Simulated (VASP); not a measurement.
A run of VASP 6.6.1 is set up as follows.

INCAR

```
SYSTEM = Bi
ALGO = Fast
EDIFF = 1E-8
ENCUT = 600
GGA = PS
IBRION = 6
ISIF = 3
ISMEAR = -1
LASPH = .TRUE.
LCHARG = .FALSE.
LREAL = .FALSE.
LWAVE = .FALSE.
NBANDS = 14
NELM = 100
NFREE = 2
NSW = 1
POTIM = 0.015
PREC = Accurate
SIGMA = 0.05
```

The input KPOINTS:

```
k-points
0
G
  7 7 7
  0 0 0
```

The input POSCAR:

```
Bi
1.0
   -1.9814305318      1.9814305318      1.9814305318
    1.9814305318     -1.9814305318      1.9814305318
    1.9814305318      1.9814305318     -1.9814305318
Bi
1
Direct
    0.0000000000      0.0000000000      0.0000000000
```

Potentials or basis: VASP PAW PBE potentials, release 64 (Bi_d).

Command:

```console
$ cat potpaw_PBE.64/Bi_d/POTCAR > POTCAR
$ mpirun -np 1 vasp_std > vasp.out
```

Q: What does it give for the elastic constants C11, C12, C44?

A: 59, 53, -4 GPa.

Q: What does it give for the Voigt bulk modulus?

A: 55 GPa.

Elastic tensor in Voigt notation (GPa, in the Cartesian axes of the cell as first typed):
```
59 53 53  0  0  0
53 59 53  0  0  0
53 53 59  0  0  0
 0  0  0 -4  0  0
 0  0  0  0 -4  0
 0  0  0  0  0 -4
```

Note on the elastic constants: the cell is under a tension of 1.0 GPa (a pressure of −1.0 GPa), the mean of the first three numbers on OUTCAR's first "in kB" line. VASP's IBRION = 6 tables leave the pressure out of the nine constants of the upper-left block (C11, C12, …, C33). This is a convention, and it matters only for a stressed cell: the moduli and the test of stability need the slopes of stress against strain, which include it. So 1.0 GPa was taken from those nine, and the others, such as C44, are unchanged. That makes C11 59 GPa in place of 60, and the Voigt bulk modulus 55 GPa in place of 56.

Caveat: the cell is under stress, which shifts elastic constants; the elastic tensor has a negative eigenvalue, so either the cell is unstable as it stands or the mesh is too thin; the PAW data sets were made with another functional, which shifts forces and pressure a little.

Timing: the PBEsol elastic-constant run behind this took 9.5 min on one MPI rank of Intel Xeon Platinum 8375C (Ice Lake). The host was shared with other jobs, which can slow a run.
